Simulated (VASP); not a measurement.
Set up this calculation in VASP 6.6.1, as the native input.

- Task: single point
- Functional: PBEsol
- Potentials or basis: VASP PAW PBE potentials, release 64 (Ba_sv, Gd, K_sv, O, W_sv)
- Cutoff: 520 eV
- k mesh: 1 × 1 × 1
- Occupations: gaussian, width 0.05 eV
- Spin: collinear spin, ferromagnetic start
- Starting moments: [0.0, 7.43, 0.0, 0.0, 0.0, 0.0, 0.0, 0.0, 0.0, 0.0] μB
- Dipole correction: no
- Further INCAR settings: ALGO = Normal; EDIFF = 1e-06; NBANDS = 58

The structure of KBaGdWO6 lies in POSCAR:

```
KBaGdWO6
1.0
    5.5397362347      0.0000000000      0.0000000000
    0.0000000000      5.5397362347      0.0000000000
    0.0000000000      0.0000000000      5.5397362347
Ba Gd K O W
1 1 1 6 1
Direct
    0.5401867261      0.9973441677      0.6836032530
    0.5490010410      0.4867859814      0.1967437072
    0.0554406838      0.9948736597      0.1975824060
    0.2058174880      0.5105688019      0.3873029500
    0.8105811041      0.3048652231      0.4578993644
    0.6631542207      0.8131713350      0.3106893502
    0.0728616967      0.8040485772      0.7337343188
    0.7165984529      0.5121783006      0.8397936286
    0.1981276610      0.3035342485      0.8611530191
    0.0157321831      0.4916026376      0.6691018115
```

One way to write it, as run:

INCAR

```
PREC     = Accurate       # precision mode
ENCUT    = 520            # plane-wave cutoff, eV
EDIFF    = 1E-6           # SCF threshold, eV
ISMEAR   = 0              # smearing method
SIGMA    = 0.05           # smearing width, eV
LREAL    = F              # projectors in reciprocal space
LASPH    = T              # aspherical terms in the spheres
NELM     = 200            # most SCF steps
ALGO     = Normal         # electronic algorithm
ISIF     = 2              # what is computed and relaxed
LWAVE    = F              # write WAVECAR
LCHARG   = T              # write CHGCAR
ISPIN    = 2              # spin polarisation
MAGMOM   = 0 7.43 0 0 0 0 0 0 0 0 # initial moments
LORBIT   = 11             # projections on sites
LMAXMIX  = 6              # l up to which the mixer works
GGA      = PS             # functional
LELF     = T              # ELF
LVHAR    = T            
NBANDS   = 58             # bands
GGA_COMPAT= F
```

KPOINTS

```
Automatic mesh
0
Gamma
  1 1 1
```

Potentials or basis: VASP PAW PBE potentials, release 64 (Ba_sv, Gd, K_sv, O, W_sv).

Launch:

```bash
$ cat potpaw_PBE.64/Ba_sv/POTCAR potpaw_PBE.64/Gd/POTCAR potpaw_PBE.64/K_sv/POTCAR potpaw_PBE.64/O/POTCAR potpaw_PBE.64/W_sv/POTCAR > POTCAR
$ mpirun -np 1 vasp_gam > vasp.out
```

It gave:

- Pressure: 1.5 GPa
- Largest force: 0.413 eV/Å
- Net moment: 7.00 μB per cell
- Site moments: Ba +0.00; Gd +6.76; K +0.00; O -0.01, -0.00, +0.00 (each value once); W +0.01 μB
- Valence electrons inside the program's atomic spheres: Ba 7.96; Gd 15.33; K 7.59; O 5.03, 5.04, 4.99, 5.02 (each value once); W 12.25

Caveat: the k points lie up to 1.13 Å⁻¹ apart, too coarse for converged energies, forces and pressures; the PAW data sets were made with another functional, which shifts forces and pressure a little.

Wall time 2.2 min on 1 thread of Intel Xeon 8481C, with other jobs on the host, peak memory 0.33 GiB.
